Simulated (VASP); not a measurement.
# InPd (Pm-3m) in VASP: a series of runs

Aim: see how the results for InPd move with the level of theory and the settings. Levels: PBE, PBEsol. Tasks: elastic constants.

Everything below comes from runs of VASP 6.6.1. Logs are shortened: lines on timing, memory, paths and dates and some standing lists are left out, and cuts for length are marked.

## 1. The cell of the first run

It takes space group Pm-3m (No. 221, cubic). Conventional cell: a = 3.272 Å, b = 3.272 Å, c = 3.272 Å, α = 90.00°, β = 90.00°, γ = 90.00°. Within 3.7 Å of In (site symmetry m-3m) lie 8 Pd at 2.83 Å and 6 In at 3.27 Å. Pd (site symmetry m-3m) has 8 In at 2.83 Å and 6 Pd at 3.27 Å within 3.7 Å.

## 2. Elastic constants, PBE

File INCAR:

```
SYSTEM = InPd
PREC     = Accurate       ! precision mode
ENCUT    = 600            ! plane-wave cutoff, eV
EDIFF    = 1E-8           ! SCF threshold, eV
ISMEAR   = -1             ! smearing method
SIGMA    = 0.05           ! smearing width, eV
LREAL    = .False.        ! projectors in reciprocal space
LASPH    = .True.         ! aspherical terms in the spheres
NELM     = 60             ! most SCF steps
ALGO     = Normal         ! electronic algorithm
ISIF     = 3              ! what is computed and relaxed
LWAVE    = .False.        ! write WAVECAR
LCHARG   = .True.         ! write CHGCAR
GGA      = PE             ! functional
IBRION   = 6              ! ionic algorithm
NFREE    = 2            
POTIM    = 0.015          ! step
NSW      = 1              ! ionic steps
```

File KPOINTS:

```
Automatic mesh
0
Gamma
  6 6 6
  0 0 0
```

File POSCAR:

```
InPd
1.0
    3.2718847800      0.0000000000      0.0000000000
    0.0000000000      3.2718847800      0.0000000000
    0.0000000000      0.0000000000      3.2718847800
In Pd
1 1
Direct
    0.0000000000      0.0000000000      0.0000000000
    0.5000000000      0.5000000000      0.5000000000
```

Potentials or basis: VASP PAW PBE potentials, release 64 (In_d, Pd).

Launch:

```
$ cat potpaw_PBE.64/In_d/POTCAR potpaw_PBE.64/Pd/POTCAR > POTCAR
$ mpirun -np 1 vasp_std > vasp.out
```

OUTCAR:

```text
SYSTEM = InPd
   PREC = Accurate
   ENCUT = 600
   EDIFF = 1E-8
   ISMEAR = -1
   LREAL = .False.
   LASPH = .True.
   NELM = 60
   ISIF = 3
   GGA = PE
   IBRION = 6
   NFREE = 2
   POTIM = 0.015
   NSW = 1

 ion  position               nearest neighbor table
   1  0.000  0.000  0.000-   2 2.83   2 2.83   2 2.83   2 2.83   2 2.83   2 2.83   2 2.83   2 2.83

   2  0.500  0.500  0.500-   1 2.83   1 2.83   1 2.83   1 2.83   1 2.83   1 2.83   1 2.83   1 2.83

  LATTYP: Found a simple cubic cell.
 ALAT       =     3.2718847800

  Lattice vectors:

 A1 = (   3.2718847800,   0.0000000000,   0.0000000000)
 A2 = (   0.0000000000,   3.2718847800,   0.0000000000)
 A3 = (   0.0000000000,   0.0000000000,   3.2718847800)

Analysis of symmetry for initial positions (statically):
=====================================================================
 Subroutine PRICEL returns:
 Original cell was already a primitive cell.

 Routine SETGRP: Setting up the symmetry group for a
 simple cubic supercell.

 Subroutine GETGRP returns: Found 48 space group operations
 (whereof 48 operations were pure point group operations)
 out of a pool of 48 trial point group operations.

The static configuration has the point symmetry O_h .

Analysis of symmetry for dynamics (positions and initial velocities):
=====================================================================
 Subroutine PRICEL returns:
 Original cell was already a primitive cell.

 Routine SETGRP: Setting up the symmetry group for a
 simple cubic supercell.

 Subroutine GETGRP returns: Found 48 space group operations
 (whereof 48 operations were pure point group operations)
 out of a pool of 48 trial point group operations.

The dynamic configuration has the point symmetry O_h .

 Subroutine INISYM returns: Found 48 space group operations
 (whereof 48 operations are pure point group operations),
 and found     1 'primitive' translations

[... 351 lines left out ...]
     13      14.7189      0.00000
     14      14.7200      0.00000
[... 401 lines left out ...]
      2      -4.3011      2.00000
      3      -4.0993      2.00000
      4      -4.0696      2.00000
      5      -4.0465      2.00000
      6       1.3055      2.00000
      7       6.6746      2.00000
      8       6.7907      2.00000
      9       7.5868      2.00000
     10       7.7933      2.00000
     11       8.0728      2.00000
     12      12.9804      0.00000
     13      13.2437      0.00000
     14      16.2709      0.00000
     15      20.6319      0.00000

 [... further k-points ...]
[... 5 lines left out ...]
  --------------------------------------------------------------------------------------
  -------------------------------------------------------------------------------------
  Total        0.8792373      0.8808849      0.8808849      0.0000000      0.0000000     -0.0000000
  in kB       40.2182036     40.2935678     40.2935678      0.0000000      0.0000000     -0.0000000
  external PRESSURE =      40.2684464 kB  Pullay stress =       0.0000000 kB
[... 17 lines left out ...]
  FREE ENERGIE OF THE ION-ELECTRON SYSTEM (eV)
  ---------------------------------------------------
  free  energy   TOTEN  =        -8.7080811476 eV

  energy  without entropy=       -8.7019741337  energy(sigma->0) =       -8.70502764

 INTERNAL STRAIN TENSORS FROM STRAINED CELLS
 ============================================

 INTERNAL STRAIN TENSOR FOR ION    1 for displacements in x,y,z  (eV/Angst):
          X           Y           Z          XY          YZ          ZX
  --------------------------------------------------------------------------------
  x     0.00000     0.00000     0.00000     0.00000     0.00000    -0.00000
  y     0.00000     0.00000     0.00000     0.00000     0.00000     0.00000
  z     0.00000     0.00000     0.00000     0.00000     0.00000     0.00000

 INTERNAL STRAIN TENSORS FROM DISPLACED ATOMS
 ============================================

 INTERNAL STRAIN TENSOR FOR ION    1 for displacements in x,y,z  (eV/Angst):
          X           Y           Z          XY          YZ          ZX
  --------------------------------------------------------------------------------
  x     0.00000     0.00000     0.00000     0.00000     0.00000     0.00000
  y     0.00000     0.00000     0.00000     0.00000     0.00000     0.00000
  z     0.00000     0.00000     0.00000     0.00000     0.00000     0.00000

 INTERNAL STRAIN TENSOR FOR ION    2 for displacements in x,y,z  (eV/Angst):
          X           Y           Z          XY          YZ          ZX
  --------------------------------------------------------------------------------
  x     0.00000     0.00000     0.00000     0.00000     0.00000     0.00000
  y     0.00000     0.00000     0.00000     0.00000     0.00000     0.00000
  z     0.00000     0.00000     0.00000     0.00000     0.00000     0.00000

 Eigenvectors and eigenvalues of the dynamical matrix
 ----------------------------------------------------

   1 f  =    4.337529 THz    27.253498 2PiTHz  144.684390 cm-1    17.938570 meV
             X         Y         Z           dx          dy          dz
      0.000000  0.000000  0.000000     0.694086   -0.000000    0.000000
      1.635942  1.635942  1.635942    -0.719892    0.000000    0.000000
[... 21 lines left out ...]
   6 f/i=    0.003207 THz     0.020150 2PiTHz    0.106974 cm-1     0.013263 meV
             X         Y         Z           dx          dy          dz
      0.000000  0.000000  0.000000     0.675518    0.248838   -0.000000
      1.635942  1.635942  1.635942     0.651302    0.239918    0.000000

--------------------------------------------------------------------------------------------------------

 ELASTIC MODULI CONTR FROM IONIC RELAXATION (kBar)
 Direction    XX          YY          ZZ          XY          YZ          ZX
 --------------------------------------------------------------------------------
 XX           0.0000      0.0000      0.0000      0.0000      0.0000      0.0000
 YY           0.0000      0.0000      0.0000      0.0000      0.0000      0.0000
 ZZ           0.0000      0.0000      0.0000      0.0000      0.0000      0.0000
 XY           0.0000      0.0000      0.0000      0.0000      0.0000      0.0000
 YZ           0.0000      0.0000      0.0000      0.0000      0.0000      0.0000
 ZX           0.0000      0.0000      0.0000      0.0000      0.0000      0.0000
 --------------------------------------------------------------------------------

 TOTAL ELASTIC MODULI (kBar)
 Direction    XX          YY          ZZ          XY          YZ          ZX
 --------------------------------------------------------------------------------
 XX        1616.1084   1145.8467   1145.8467     -0.0000     -0.0000     -0.0000
 YY        1145.8467   1616.1084   1145.8467     -0.0000     -0.0000      0.0000
 ZZ        1145.8467   1145.8467   1616.1084     -0.0000      0.0000      0.0000
 XY          -0.0000     -0.0000     -0.0000    336.8872      0.0000      0.0000
 YZ          -0.0000     -0.0000      0.0000      0.0000    336.8872      0.0000
 ZX          -0.0000      0.0000      0.0000      0.0000      0.0000    336.8872
 --------------------------------------------------------------------------------
```

Run time: 4.6 min. Hardware: 1 thread of Intel Xeon 6975P-C, shared host; peak memory 0.25 GiB.

What came out:

| Quantity | Value |
| --- | --- |
| Elastic constants C11, C12, C44 | 166, 119, 34 GPa |
| Voigt bulk modulus | 134 GPa |
| Highest phonon frequency at Γ, LO-TO splitting left out | 145 cm⁻¹ |

Phonon frequencies in cm⁻¹ (negative: imaginary):
```tsv
q point	frequencies
(0.000, 0.000, 0.000)	0 0 0 145 145 145
```

Elastic tensor in Voigt notation (GPa, in the Cartesian axes of the cell as first typed):
```
166 119 119   0   0   0
119 166 119   0   0   0
119 119 166   0   0   0
  0   0   0  34   0   0
  0   0   0   0  34   0
  0   0   0   0   0  34
```

Clamped-ion elastic tensor (GPa):
```
166 119 119   0   0   0
119 166 119   0   0   0
119 119 166   0   0   0
  0   0   0  34   0   0
  0   0   0   0  34   0
  0   0   0   0   0  34
```

On the elastic constants: the cell is under a pressure of 4.0 GPa, the mean of the first three numbers on OUTCAR's first "in kB" line. That line isn't among those quoted here. With IBRION = 6, VASP's tables follow a convention in which the nine constants of the upper-left block (C11, C12, …, C33) lack the cell's pressure, while stability, moduli and sound speeds follow from the slopes of stress against strain, which include it. So 4.0 GPa was added to those nine, and the others, such as C44, are unchanged. That makes C11 166 GPa in place of 162, and the Voigt bulk modulus 134 GPa in place of 130. The table in the OUTCAR excerpt is as VASP printed it.

Caveat: the cell is under stress, which shifts elastic constants; spin-orbit coupling is left out, which moves the levels of the heavy elements.

## 3. Elastic constants, PBEsol

File INCAR:

```
PREC = Accurate
ENCUT = 600
EDIFF = 1E-8
ISMEAR = -1
SIGMA = 0.05
LREAL = F
LASPH = T
NELM = 80
ALGO = Normal
ISIF = 3
LWAVE = F
LCHARG = T
GGA = PS
IBRION = 6
NFREE = 2
POTIM = 0.015
NSW = 1
```

File KPOINTS:

```
regular mesh
0
Gamma
  6 6 6
```

POSCAR is that of step 2.

Potentials or basis: VASP PAW PBE potentials, release 64 (In_d, Pd).

Launch:

```
$ cat potpaw_PBE.64/In_d/POTCAR potpaw_PBE.64/Pd/POTCAR > POTCAR
$ mpirun -np 1 vasp_std > vasp.out
```

It took 6.9 min on 1 thread of AMD EPYC 7R13 (Zen 3), shared host; peak memory 0.21 GiB.

Results (log left out):

- Elastic constants C11, C12, C44: 153, 107, 28 GPa
- Voigt bulk modulus: 123 GPa
- Highest phonon frequency at Γ, LO-TO splitting left out: 137 cm⁻¹

Phonon frequencies in cm⁻¹ (negative: imaginary):
```tsv
q point	frequencies
(0.000, 0.000, 0.000)	0 0 0 137 137 137
```

Elastic tensor in Voigt notation (GPa, in the Cartesian axes of the cell as first typed):
```
153 107 107   0   0   0
107 153 107   0   0   0
107 107 153   0   0   0
  0   0   0  28   0   0
  0   0   0   0  28   0
  0   0   0   0   0  28
```

Clamped-ion elastic tensor (GPa):
```
153 107 107   0   0   0
107 153 107   0   0   0
107 107 153   0   0   0
  0   0   0  28   0   0
  0   0   0   0  28   0
  0   0   0   0   0  28
```

On the elastic constants: here the cell is under a tension of 2.6 GPa (a pressure of −2.6 GPa), so 2.6 GPa was taken from the nine constants of the upper-left block (C11, C12, …, C33). That makes C11 153 GPa in place of 156, and the Voigt bulk modulus 123 GPa in place of 125.

Caveat: the cell is under stress, which shifts elastic constants; the PAW data sets were made with another functional, which shifts forces and pressure a little; spin-orbit coupling is left out, which moves the levels of the heavy elements.
